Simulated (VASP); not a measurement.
# Fe (P6/mmm) in VASP: notebook

Runs on Fe. Level: RPBE. Tasks: single point.

Everything below comes from runs of VASP 6.6.1. Logs are shortened: lines on timing, memory, paths and dates and some standing lists are left out, and cuts for length are marked.

## 1. The cell of the first run

Symmetry: P6/mmm, No. 191, hexagonal system. Conventional cell: a = 3.834 Å, b = 3.834 Å, c = 2.410 Å, α = 90.00°, β = 90.00°, γ = 120.00°. Fe (site symmetry 6/mmm) has 14 Fe at 2.41 to 2.52 Å within 3.2 Å. Within 2.9 Å of Fe (site symmetry -6m2) lie 11 Fe at 2.21 to 2.52 Å.

## 2. Single point, RPBE (volume scaled by 0.96)

File INCAR:

```
ALGO = Normal ; EDIFF = 1E-6
ENCUT = 520 ; GGA = RP
ISIF = 2 ; ISMEAR = -1
LASPH = True ; LCHARG = False
LREAL = False ; LWAVE = False
NBANDS = 19 ; NELM = 100
PREC = Accurate ; SIGMA = 0.1
```

File KPOINTS:

```
k-points
0
Gamma
  11 11 14
```

File POSCAR:

```
Fe
1.0
    3.8339932152      0.0000000000      0.0000000000
   -1.9169966076      3.3203355223      0.0000000000
    0.0000000000      0.0000000000      2.4099331305
Fe
3
Direct
    0.0000000000      0.0000000000      0.0000000000
    0.3333333333      0.6666666667      0.5000000000
    0.6666666667      0.3333333333      0.5000000000
```

Potentials or basis: VASP PAW PBE potentials, release 64 (Fe).

Started as:

```
cat potpaw_PBE.64/Fe/POTCAR > POTCAR
mpirun -np 1 vasp_std > vasp.out
```

OUTCAR:

```text
EDIFF = 1E-6
   ENCUT = 520
   GGA = RP
   ISIF = 2
   ISMEAR = -1
   LASPH = True
   LREAL = False
   NELM = 100
   PREC = Accurate

 ion  position               nearest neighbor table
   1  0.000  0.000  0.000-   2 2.52   3 2.52   2 2.52   3 2.52   2 2.52   2 2.52   3 2.52   3 2.52
                             3 2.52   3 2.52   2 2.52   2 2.52
   2  0.333  0.667  0.500-   3 2.21   3 2.21   3 2.21   1 2.52   1 2.52   1 2.52   1 2.52   1 2.52
                             1 2.52
   3  0.667  0.333  0.500-   2 2.21   2 2.21   2 2.21   1 2.52   1 2.52   1 2.52   1 2.52   1 2.52
                             1 2.52

  LATTYP: Found a hexagonal cell.
 ALAT       =     3.8339932152
 C/A-ratio  =     0.6285700040

  Lattice vectors:

 A1 = (   3.8339932152,   0.0000000000,   0.0000000000)
 A2 = (  -1.9169966076,   3.3203355223,   0.0000000000)
 A3 = (   0.0000000000,   0.0000000000,   2.4099331305)

Analysis of symmetry for initial positions (statically):
=====================================================================
 Subroutine PRICEL returns:
 Original cell was already a primitive cell.

 Routine SETGRP: Setting up the symmetry group for a
 hexagonal supercell.

 Subroutine GETGRP returns: Found 24 space group operations
 (whereof 24 operations were pure point group operations)
 out of a pool of 24 trial point group operations.

The static configuration has the point symmetry D_6h.

Analysis of symmetry for dynamics (positions and initial velocities):
=====================================================================
 Subroutine PRICEL returns:
 Original cell was already a primitive cell.

 Routine SETGRP: Setting up the symmetry group for a
 hexagonal supercell.

 Subroutine GETGRP returns: Found 24 space group operations
 (whereof 24 operations were pure point group operations)
 out of a pool of 24 trial point group operations.

The dynamic configuration has the point symmetry D_6h.

 Subroutine INISYM returns: Found 24 space group operations
 (whereof 24 operations are pure point group operations),
 and found     1 'primitive' translations

----------------------------------------------------------------------------------------

                                     Primitive cell

  volume of cell :      30.6788

  direct lattice vectors                    reciprocal lattice vectors
     3.833993215  0.000000000  0.000000000     0.260824666  0.150587191  0.000000000
    -1.916996608  3.320335522  0.000000000     0.000000000  0.301174382  0.000000000
     0.000000000  0.000000000  2.409933130     0.000000000  0.000000000  0.414949273

  length of vectors
     3.833993215  3.833993215  2.409933130     0.301174382  0.301174382  0.414949273

  position of ions in fractional coordinates (direct lattice)
     0.000000000  0.000000000  0.000000000
     0.333333333  0.666666667  0.500000000
     0.666666667  0.333333333  0.500000000

  ion indices of the primitive-cell ions
   primitive index   ion index
                 1           1
                 2           2
                 3           3

----------------------------------------------------------------------------------------

 KPOINTS: k-points

Automatic generation of k-mesh.
 Grid dimensions read from file:
 generate k-points for:   11   11   14

 Generating k-lattice:

  Cartesian coordinates                     Fractional coordinates (reciprocal lattice)
     0.023711333  0.013689745  0.000000000     0.090909091  0.000000000  0.000000000
     0.000000000  0.027379489  0.000000000     0.000000000  0.090909091  0.000000000
     0.000000000  0.000000000  0.029639234     0.000000000  0.000000000  0.071428571

  Length of vectors
     0.027379489  0.027379489  0.029639234

  Shift w.r.t. Gamma in fractional coordinates (k-lattice)
     0.000000000  0.000000000  0.000000000

 Subroutine IBZKPT returns following result:
 ===========================================

 Found    128 irreducible k-points:

 Following reciprocal coordinates:
            Coordinates               Weight
  0.000000  0.000000  0.000000      1.000000
  0.090909 -0.000000  0.000000      6.000000
  0.181818  0.000000  0.000000      6.000000
  0.272727 -0.000000  0.000000      6.000000
  0.363636 -0.000000  0.000000      6.000000
  0.454545  0.000000  0.000000      6.000000
[... 16 lines left out ...]
  0.090909  0.090909  0.071429     12.000000
  0.181818  0.090909  0.071429     24.000000
 [... further k-points ...]
   k-points           NKPTS =    128   k-points in BZ     NKDIM =    128   number of bands    NBANDS=     19
   number of dos      NEDOS =    301   number of ions     NIONS =      3
   total plane-waves  NPLWV =  16200
   dimension x,y,z NGX =    30 NGY =   30 NGZ =   18
   dimension x,y,z NGXF=    60 NGYF=   60 NGZF=   36
   ions per type =               3
   NGX,Y,Z   is equivalent  to a cutoff of  13.01, 13.01, 12.42 a.u.
   NGXF,Y,Z  is equivalent  to a cutoff of  26.02, 26.02, 24.83 a.u.
 SYSTEM =  unknown system
   PREC   = accura    normal or accurate (medium, high low for compatibility)
   ISTART =      0    job   : 0-new  1-cont  2-samecut
   ICHARG =      2    charge: 1-file 2-atom 10-const
   ISPIN  =      1    spin polarized calculation?
   LNONCOLLINEAR =      F non collinear calculations
   LSORBIT =      F    spin-orbit coupling
   LASPH  =      T    aspherical Exc in radial PAW
   ENCUT  =  520.0 eV  38.22 Ry    6.18 a.u.   7.13  7.13  4.48*2*pi/ulx,y,z
   NELM   =    100;   NELMIN=  2; NELMDL= -5     # of ELM steps
   EDIFF  = 0.1E-05   stopping-criterion for ELM
   LREAL  =      F    real-space projection
   EDIFFG = 0.1E-04   stopping-criterion for IOM
   NSW    =      0    number of steps for IOM
   IBRION =     -1    ionic relax: 0-MD 1-quasi-New 2-CG
   NFREE  =      0    steps in history (QN), initial steepest desc. (CG)
   ISIF   =      2    stress and relaxation
   ISYM   =      2    0-nonsym 1-usesym 2-fastsym
   POTIM  = 0.5000    time-step for ionic-motion
   TEBEG  =    0.0;   TEEND  =   0.0 temperature during run
   PSTRESS=    0.0 pullay stress
   NELECT =      24.0000    total number of electrons
   NUPDOWN=      -1.0000    fix difference up-down
   EMIN   =  10.00;   EMAX   =-10.00  energy-range for DOS
   EFERMI =   0.00;   METHOD = LEGACY
   ISMEAR =    -1;   SIGMA  =   0.10  broadening in eV -4-tet -1-fermi 0-gaus
   EFERMI_NEDOS =   21; number of points for ismear=-14 and -15
   IALGO  =     38    algorithm
   IMIX   =      4    mixing-type and parameters
     AMIX     =   0.40;   BMIX     =  1.00
     AMIX_MAG =   1.60;   BMIX_MAG =  1.00
  volume/ion in A,a.u.               =      10.23        69.01
  Fermi-wavevector in a.u.,A,eV,Ry     =   1.508455  2.850567 30.959210  2.275438
  Thomas-Fermi vector in A             =   2.618907
   LORBIT       =      0    0 simple, 1 ext, 2 COOP (PROOUT), +10 PAW based schemes
   GGA     = RP    functional components
   LHFCALC =     F    Hartree Fock is set to
   AEXX    =    0.0000 exact exchange contribution
   IVDW    =     0    specifies the selected vdW correction
   LEPSILON=     F    determine dielectric tensor
   LRPA    =     F    only Hartree local field effects (RPA)
 non-spin polarized calculation
  energy-cutoff  :      520.00
  volume of cell :       30.68
 maximum number of plane-waves:       843
 NGX is ok and might be reduce to    30
   NGX = 15   NGY = 15   NGZ =  9

 number of electron      24.0000017 magnetization

 Free energy of the ion-electron system (eV)
  ---------------------------------------------------
  ext. energy  EPLUGINS =         0.00000000
  ---------------------------------------------------
  free energy    TOTEN  =       -22.32113165 eV

  energy without entropy =      -22.14622886  energy(sigma->0) =      -22.23368026

 E-fermi :   7.1226     XC(G=0): -13.6755

 val. band max:        7.1102931312   @ k =   0.1818   0.0909   0.5000
 cond. band min:       7.1253912081   @ k =   0.1818   0.0909   0.0714
 fundamental gap:      0.0150980770
 Fermi energy:         7.1225931854

 k-point     1 :       0.0000    0.0000    0.0000
  band No.  band energies     occupation
      1      -1.8829      2.00000
      2       2.6416      2.00000
      3       4.2207      2.00000
      4       4.2207      2.00000
      5       4.2564      2.00000
      6       4.2564      2.00000
[... 11 lines left out ...]
     18      15.1289      0.00000
     19      15.1303      0.00000

 k-point     2 :       0.0909   -0.0000    0.0000
  band No.  band energies     occupation
      1      -1.7557      2.00000
      2       2.6695      2.00000
      3       3.8169      2.00000
      4       3.9906      2.00000
      5       4.3270      2.00000
      6       4.6214      2.00000
[... 11 lines left out ...]
     18      13.6286      0.00000
     19      16.1127      0.00000

 k-point     3 :       0.1818    0.0000    0.0000
  band No.  band energies     occupation
      1      -1.3816      2.00000
      2       2.6934      2.00000
      3       3.3824      2.00000
      4       3.8715      2.00000
      5       4.0518      2.00000
      6       4.9069      2.00000
[... 11 lines left out ...]
     18      12.2173      0.00000
     19      16.2374      0.00000

 k-point     4 :       0.2727   -0.0000    0.0000
  band No.  band energies     occupation
      1      -0.7842      2.00000
      2       2.5061      2.00000
      3       3.1442      2.00000
      4       3.7257      2.00000
      5       3.8645      2.00000
      6       4.8162      2.00000
[... 11 lines left out ...]
     18      10.8942      0.00000
     19      16.1959      0.00000

 k-point     5 :       0.3636   -0.0000    0.0000
  band No.  band energies     occupation
      1      -0.0072      2.00000
      2       2.1941      2.00000
      3       2.6841      2.00000
      4       3.7609      2.00000
      5       3.9384      2.00000
      6       4.6163      2.00000
[... 11 lines left out ...]
     18       9.6667      0.00000
     19      16.1620      0.00000

 k-point     6 :       0.4545    0.0000    0.0000
  band No.  band energies     occupation
      1       0.8720      2.00000
      2       1.7536      2.00000
      3       2.1689      2.00000
      4       4.0271      2.00000
      5       4.0324      2.00000
      6       4.3411      2.00000
[... 11 lines left out ...]
     18       8.5551      0.00000
     19      16.1479      0.00000

 k-point     7 :       0.0909    0.0909    0.0000
  band No.  band energies     occupation
      1      -1.5051      2.00000
      2       2.6992      2.00000
      3       3.5806      2.00000
      4       3.6432      2.00000
      5       4.4664      2.00000
      6       4.6597      2.00000
[... 11 lines left out ...]
     18      12.3248      0.00000
     19      16.9989      0.00000

 k-point     8 :       0.1818    0.0909    0.0000
  band No.  band energies     occupation
      1      -1.0201      2.00000
      2       2.6175      2.00000
      3       3.2055      2.00000
      4       3.5313      2.00000
      5       4.2832      2.00000
      6       4.8373      2.00000
[... 256 lines left out ...]
 k-point    20 :       0.2727   -0.0000    0.0714
  band No.  band energies     occupation
      1      -0.6484      2.00000
      2       2.5947      2.00000
      3       3.2092      2.00000
      4       3.7097      2.00000
      5       3.8397      2.00000
      6       4.8910      2.00000
[... 11 lines left out ...]
     18      11.1290      0.00000
     19      16.2131      0.00000

 k-point    21 :       0.3636   -0.0000    0.0714
  band No.  band energies     occupation
      1       0.1193      2.00000
      2       2.2844      2.00000
      3       2.7617      2.00000
      4       3.7771      2.00000
      5       3.9222      2.00000
      6       4.6825      2.00000
[... 11 lines left out ...]
     18       9.9845      0.00000
     19      16.1698      0.00000

 k-point    22 :       0.4545    0.0000    0.0714
  band No.  band energies     occupation
      1       0.9864      2.00000
      2       1.8569      2.00000
      3       2.2495      2.00000
      4       4.0139      2.00000
      5       4.0674      2.00000
      6       4.3965      2.00000
[... 11 lines left out ...]
     18       9.0688      0.00000
     19      16.1520      0.00000

 k-point    23 :       0.0909    0.0909    0.0714
  band No.  band energies     occupation
      1      -1.3615      2.00000
      2       2.8017      2.00000
      3       3.5684      2.00000
      4       3.6128      2.00000
      5       4.4511      2.00000
      6       4.5341      2.00000
[... 11 lines left out ...]
     18      12.4776      0.00000
     19      17.0352      0.00000

 k-point    24 :       0.1818    0.0909    0.0714
  band No.  band energies     occupation
      1      -0.8816      2.00000
      2       2.7150      2.00000
      3       3.2387      2.00000
      4       3.5227      2.00000
      5       4.2710      2.00000
      6       4.8133      2.00000
[... 11 lines left out ...]
     18      11.3180      0.00000
     19      16.8754      0.00000

 [... further k-points ...]
[... 5 lines left out ...]
  --------------------------------------------------------------------------------------
  -------------------------------------------------------------------------------------
  Total        2.1481731      2.1481731      1.8941815      0.0000000     -0.0000000      0.0000000
  in kB      112.1867462    112.1867462     98.9222227      0.0000000     -0.0000000      0.0000000
  external PRESSURE =     107.7652384 kB  Pullay stress =       0.0000000 kB

 VOLUME and BASIS-vectors are now :
 -----------------------------------------------------------------------------
  energy-cutoff  :      520.00
  volume of cell :       30.68
      direct lattice vectors                 reciprocal lattice vectors
     3.833993215  0.000000000  0.000000000     0.260824666  0.150587191  0.000000000
    -1.916996608  3.320335522  0.000000000     0.000000000  0.301174382  0.000000000
     0.000000000  0.000000000  2.409933130     0.000000000  0.000000000  0.414949273

 POSITION                                       TOTAL-FORCE (eV/Angst)
 -----------------------------------------------------------------------------------
      0.00000      0.00000      0.00000        -0.000000      0.000000      0.000000
     -0.00000      2.21356      1.20497        -0.000000     -0.000000     -0.000000
      1.91700      1.10678      1.20497         0.000000      0.000000      0.000000
 -----------------------------------------------------------------------------------
    total drift:                               -0.000000      0.000000      0.000000

  FREE ENERGIE OF THE ION-ELECTRON SYSTEM (eV)
  ---------------------------------------------------
  free  energy   TOTEN  =       -22.3211316532 eV

  energy  without entropy=      -22.1462288602  energy(sigma->0) =      -22.23368026
```

It took 2 min on 1 thread of AMD EPYC 7R43 (Zen 3), shared host; peak memory 0.15 GiB.

What came out:

```yaml
Free_energy: -22.3211 eV
Pressure: 10.8 GPa
Band_gap_on_the_k_mesh: zero (band 12 reaches 7.85 eV, above the bottom of band 13 at 6.33 eV)
```

Levels at points of the mesh, in eV from the Fermi level:
```csv
k point,band 9,band 10,band 11,band 12,band 13,band 14,band 15,band 16
"(0.00, 0.00, 0.00)",-1.35,-1.35,-0.87,-0.87,-0.79,-0.79,0.97,0.97
"(0.00, 0.00, 0.50)",-1.32,-1.32,0.42,0.42,0.78,0.78,1.42,2.25
```

Caveat: the cell differs from its parent crystal (volume scaled by 0.96); the PAW data sets were made with another functional, which shifts forces and pressure a little; the run has no spin polarisation. Spin polarisation is off, so any magnetic state and its effect on volume and gap are missing.

## 3. Single point, RPBE

This run uses another cell than the first one, of 10.65 Å³/atom, 1.042 times its volume.

File INCAR:

```
PREC     = Accurate       # precision mode
ENCUT    = 520            # plane-wave cutoff, eV
EDIFF    = 1E-6           # SCF threshold, eV
ISMEAR   = -1             # smearing method
SIGMA    = 0.1            # smearing width, eV
LREAL    = False          # projectors in reciprocal space
LASPH    = True           # aspherical terms in the spheres
NELM     = 80             # most SCF steps
ALGO     = Normal         # electronic algorithm
ISIF     = 2              # what is computed and relaxed
LWAVE    = False          # write WAVECAR
LCHARG   = False          # write CHGCAR
GGA      = RP             # functional
NBANDS   = 19             # bands
```

File KPOINTS:

```
Automatic mesh
0
Gamma
  11 11 14
```

File POSCAR:

```
Fe
1.0
    3.8865201974      0.0000000000      0.0000000000
   -1.9432600987      3.3658252233      0.0000000000
    0.0000000000      0.0000000000      2.4429500160
Fe
3
Direct
    0.0000000000      0.0000000000      0.0000000000
    0.3333333333      0.6666666667      0.5000000000
    0.6666666667      0.3333333333      0.5000000000
```

Potentials or basis: VASP PAW PBE potentials, release 64 (Fe).

Started as:

```
cat potpaw_PBE.64/Fe/POTCAR > POTCAR
mpirun -np 1 vasp_std > vasp.out
```

It took 2.1 min on 1 thread of AMD EPYC 7R43 (Zen 3), shared host; peak memory 0.15 GiB.

Results (log left out):

```
Free energy            : -22.3591 eV
Pressure               : -0.5 GPa
Band gap on the k mesh : zero (band 12 reaches 7.35 eV, above the bottom of band 13 at 5.92 eV)
```

Stress tensor (GPa, compression positive):
```
-0.37  0.00  0.00
 0.00 -0.37  0.00
 0.00  0.00 -0.62
```

Levels at points of the mesh, in eV from the Fermi level:
| k point | band 9 | band 10 | band 11 | band 12 | band 13 | band 14 | band 15 | band 16 |
| --- | --- | --- | --- | --- | --- | --- | --- | --- |
| (0.00, 0.00, 0.00) | -1.27 | -1.27 | -0.82 | -0.82 | -0.74 | -0.74 | 0.91 | 0.91 |
| (0.00, 0.00, 0.50) | -1.24 | -1.24 | 0.40 | 0.40 | 0.73 | 0.73 | 1.34 | 2.13 |

Caveat: the PAW data sets were made with another functional, which shifts forces and pressure a little; the run has no spin polarisation. Spin polarisation is off, so any magnetic state and its effect on volume and gap are missing.
